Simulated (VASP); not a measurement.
# N in VASP: single point with RPBE

Aim: the single point of N with RPBE.

Everything below comes from runs of VASP 6.6.1. Logs are shortened: lines on timing, memory, paths and dates and some standing lists are left out, and cuts for length are marked.

### 1 The cell of the first run

The cell holds a single atom in a box, 1 atom: a = 14.000 Å, b = 14.400 Å, c = 14.800 Å, α = 90.00°, β = 90.00°, γ = 90.00°.

### 2 Single point, RPBE, collinear spin, ferromagnetic start

INCAR reads:

```
SYSTEM = N
PREC     = Accurate       ! precision mode
ENCUT    = 520            ! plane-wave cutoff, eV
EDIFF    = 1E-6           ! SCF threshold, eV
ISMEAR   = -1             ! smearing method
SIGMA    = 0.01           ! smearing width, eV
LREAL    = .False.        ! projectors in reciprocal space
LASPH    = .True.         ! aspherical terms in the spheres
NELM     = 200            ! most SCF steps
ALGO     = Normal         ! electronic algorithm
ISIF     = 2              ! what is computed and relaxed
LWAVE    = .False.        ! write WAVECAR
LCHARG   = .False.        ! write CHGCAR
ISPIN    = 2              ! spin polarisation
MAGMOM   = 3              ! initial moments
LORBIT   = 11             ! projections on sites
GGA      = RP             ! functional
ISYM     = 0            
NBANDS   = 12             ! bands
GGA_COMPAT= .False.
```

KPOINTS reads:

```
regular mesh
0
Gamma
  1 1 1
  0 0 0
```

POSCAR reads:

```
N
1.0
   14.0000000000      0.0000000000      0.0000000000
    0.0000000000     14.4000000000      0.0000000000
    0.0000000000      0.0000000000     14.8000000000
N
1
Direct
    0.5000000000      0.5000000000      0.5000000000
```

Potentials or basis: VASP PAW PBE potentials, release 64 (N).

The run is started by

```sh
> cat potpaw_PBE.64/N/POTCAR > POTCAR
> mpirun -np 1 vasp_gam > vasp.out
```

OUTCAR:

```text
SYSTEM = N
   PREC = Accurate
   ENCUT = 520
   EDIFF = 1E-6
   ISMEAR = -1
   LREAL = .False.
   LASPH = .True.
   NELM = 200
   ISIF = 2
   ISPIN = 2
   LORBIT = 11
   GGA = RP
   ISYM = 0

 ion  position               nearest neighbor table
   1  0.500  0.500  0.500-

IMPORTANT INFORMATION: All symmetrisations will be switched off!
NOSYMM: (Re-)initialisation of all symmetry stuff for point group C_1.

----------------------------------------------------------------------------------------

                                     Primitive cell

  volume of cell :    2983.6800

  direct lattice vectors                    reciprocal lattice vectors
    14.000000000  0.000000000  0.000000000     0.071428571  0.000000000  0.000000000
     0.000000000 14.400000000  0.000000000     0.000000000  0.069444444  0.000000000
     0.000000000  0.000000000 14.800000000     0.000000000  0.000000000  0.067567568

  length of vectors
    14.000000000 14.400000000 14.800000000     0.071428571  0.069444444  0.067567568

  position of ions in fractional coordinates (direct lattice)
     0.500000000  0.500000000  0.500000000

  ion indices of the primitive-cell ions
   primitive index   ion index
                 1           1

----------------------------------------------------------------------------------------

 KPOINTS: regular mesh

Automatic generation of k-mesh.
 Grid dimensions read from file:
 generate k-points for:    1    1    1

 Generating k-lattice:

  Cartesian coordinates                     Fractional coordinates (reciprocal lattice)
     0.071428571  0.000000000  0.000000000     1.000000000  0.000000000  0.000000000
     0.000000000  0.069444444  0.000000000     0.000000000  1.000000000  0.000000000
     0.000000000  0.000000000  0.067567568     0.000000000  0.000000000  1.000000000

  Length of vectors
     0.071428571  0.069444444  0.067567568

  Shift w.r.t. Gamma in fractional coordinates (k-lattice)
     0.000000000  0.000000000  0.000000000

 Subroutine IBZKPT returns following result:
 ===========================================

 Found      1 irreducible k-points:

 Following reciprocal coordinates:
            Coordinates               Weight
  0.000000  0.000000  0.000000      1.000000
   k-points           NKPTS =      1   k-points in BZ     NKDIM =      1   number of bands    NBANDS=     12
   number of dos      NEDOS =    301   number of ions     NIONS =      1
   total plane-waves  NPLWV = ******
   dimension x,y,z NGX =   108 NGY =  108 NGZ =  112
   dimension x,y,z NGXF=   216 NGYF=  216 NGZF=  224
   ions per type =               1
   NGX,Y,Z   is equivalent  to a cutoff of  12.82, 12.47, 12.58 a.u.
   NGXF,Y,Z  is equivalent  to a cutoff of  25.65, 24.94, 25.16 a.u.
 SYSTEM =  N
   PREC   = accura    normal or accurate (medium, high low for compatibility)
   ISTART =      0    job   : 0-new  1-cont  2-samecut
   ICHARG =      2    charge: 1-file 2-atom 10-const
   ISPIN  =      2    spin polarized calculation?
   LNONCOLLINEAR =      F non collinear calculations
   LSORBIT =      F    spin-orbit coupling
   LASPH  =      T    aspherical Exc in radial PAW
   ENCUT  =  520.0 eV  38.22 Ry    6.18 a.u.  26.03 26.77 27.52*2*pi/ulx,y,z
   NELM   =    200;   NELMIN=  2; NELMDL= -5     # of ELM steps
   EDIFF  = 0.1E-05   stopping-criterion for ELM
   LREAL  =      F    real-space projection
   EDIFFG = 0.1E-04   stopping-criterion for IOM
   NSW    =      0    number of steps for IOM
   IBRION =     -1    ionic relax: 0-MD 1-quasi-New 2-CG
   NFREE  =      0    steps in history (QN), initial steepest desc. (CG)
   ISIF   =      2    stress and relaxation
   ISYM   =      0    0-nonsym 1-usesym 2-fastsym
   POTIM  = 0.5000    time-step for ionic-motion
   TEBEG  =    0.0;   TEEND  =   0.0 temperature during run
   PSTRESS=    0.0 pullay stress
   NELECT =       5.0000    total number of electrons
   NUPDOWN=      -1.0000    fix difference up-down
   EMIN   =  10.00;   EMAX   =-10.00  energy-range for DOS
   EFERMI =   0.00;   METHOD = LEGACY
   ISMEAR =    -1;   SIGMA  =   0.01  broadening in eV -4-tet -1-fermi 0-gaus
   EFERMI_NEDOS =   21; number of points for ismear=-14 and -15
   IALGO  =     38    algorithm
   IMIX   =      4    mixing-type and parameters
     AMIX     =   0.40;   BMIX     =  1.00
     AMIX_MAG =   1.60;   BMIX_MAG =  1.00
  volume/ion in A,a.u.               =    2983.68     20134.87
  Fermi-wavevector in a.u.,A,eV,Ry     =   0.194453  0.367462  0.514462  0.037812
  Thomas-Fermi vector in A             =   0.940288
   LORBIT       =     11    0 simple, 1 ext, 2 COOP (PROOUT), +10 PAW based schemes
   GGA     = RP    functional components
   LHFCALC =     F    Hartree Fock is set to
   AEXX    =    0.0000 exact exchange contribution
   IVDW    =     0    specifies the selected vdW correction
   LEPSILON=     F    determine dielectric tensor
   LRPA    =     F    only Hartree local field effects (RPA)
 spin polarized calculation
  energy-cutoff  :      520.00
  volume of cell :     2983.68
 maximum number of plane-waves:     40220
 NGX is ok and might be reduce to   108

 number of electron       4.9999999 magnetization       2.9999997

 Free energy of the ion-electron system (eV)
  ---------------------------------------------------
  ext. energy  EPLUGINS =         0.00000000
  ---------------------------------------------------
  free energy    TOTEN  =        -3.17112138 eV

  energy without entropy =       -3.17112138  energy(sigma->0) =       -3.17112138

 E-fermi :  -7.9492     XC(G=0):  -0.1670

 val. band max:       -8.2330383194   @ k =   0.0000   0.0000   0.0000
 cond. band min:      -4.0464455115   @ k =   0.0000   0.0000   0.0000
 fundamental gap:      4.1865928079
 Fermi energy:        -7.9491899686

 spin component 1

 k-point     1 :       0.0000    0.0000    0.0000
  band No.  band energies     occupation
      1     -19.9100      1.00000
      2      -8.2330      1.00000
      3      -8.2330      1.00000
      4      -8.2330      1.00000
      5      -0.4018      0.00000
      6       0.2666      0.00000
      7       0.4970      0.00000
      8       0.5245      0.00000
      9       0.5544      0.00000
     10       0.6734      0.00000
     11       0.7206      0.00000
     12       1.1248      0.00000
 Fermi energy:        -7.9491899686

 spin component 2

 k-point     1 :       0.0000    0.0000    0.0000
  band No.  band energies     occupation
      1     -15.2916      1.00000
      2      -4.0464      0.00000
      3      -4.0464      0.00000
      4      -4.0464      0.00000
      5      -0.0424      0.00000
      6       0.5909      0.00000
      7       0.6750      0.00000
      8       0.7028      0.00000
      9       0.7121      0.00000
     10       0.7528      0.00000
     11       0.7548      0.00000
     12       1.3513      0.00000

------------------------ aborting loop because EDIFF is reached ----------------------------------------

  FORCE on cell =-STRESS in cart. coord.  units (eV):
  Direction    XX          YY          ZZ          XY          YZ          ZX
  --------------------------------------------------------------------------------------
  -------------------------------------------------------------------------------------
  Total       -0.0203046     -0.0197453     -0.0198740     -0.0000000     -0.0000002     -0.0000000
  in kB       -0.0109031     -0.0106028     -0.0106720     -0.0000000     -0.0000001     -0.0000000
  external PRESSURE =      -0.0107260 kB  Pullay stress =       0.0000000 kB

 VOLUME and BASIS-vectors are now :
 -----------------------------------------------------------------------------
  energy-cutoff  :      520.00
  volume of cell :     2983.68
      direct lattice vectors                 reciprocal lattice vectors
    14.000000000  0.000000000  0.000000000     0.071428571  0.000000000  0.000000000
     0.000000000 14.400000000  0.000000000     0.000000000  0.069444444  0.000000000
     0.000000000  0.000000000 14.800000000     0.000000000  0.000000000  0.067567568

 POSITION                                       TOTAL-FORCE (eV/Angst)
 -----------------------------------------------------------------------------------
      7.00000      7.20000      7.40000         0.000000      0.000000     -0.000000
 -----------------------------------------------------------------------------------
    total drift:                                0.000000      0.000000     -0.000000

  FREE ENERGIE OF THE ION-ELECTRON SYSTEM (eV)
  ---------------------------------------------------
  free  energy   TOTEN  =        -3.1711213847 eV

  energy  without entropy=       -3.1711213847  energy(sigma->0) =       -3.17112138

 total charge

# of ion       s       p       d       tot
------------------------------------------
    1        1.370   1.908   0.000   3.278

 magnetization (x)

# of ion       s       p       d       tot
------------------------------------------
    1        0.038   1.908   0.000   1.946
```

It took 6.3 min on 1 thread of Intel Xeon (Emerald Rapids), shared host; peak memory 2.7 GiB.

Results:

| Item | Value |
| --- | --- |
| Free energy | -3.1711 eV |
| Pressure | 0.0 GPa |
| Band gap on the k mesh | 4.19 eV |
| Net moment | 3.00 μB per cell |
| Site moments | N +1.95 μB |
| Valence electrons inside the program's atomic spheres | N 3.28 |

Levels at points of the mesh, in eV from the valence-band top:
Spin up:
| k point | band 1 | band 2 | band 3 | band 4 | band 5 | band 6 | band 7 | band 8 | band 9 |
| --- | --- | --- | --- | --- | --- | --- | --- | --- | --- |
| (0.00, 0.00, 0.00) | -11.68 | 0.00 | 0.00 | 0.00 | 7.83 | 8.50 | 8.73 | 8.76 | 8.79 |
Spin down:
```
           k point  band 1  band 2  band 3  band 4
(0.00, 0.00, 0.00)   -7.06    4.19    4.19    4.19
```

Caveat: the PAW data sets were made with another functional, which shifts forces and pressure a little.
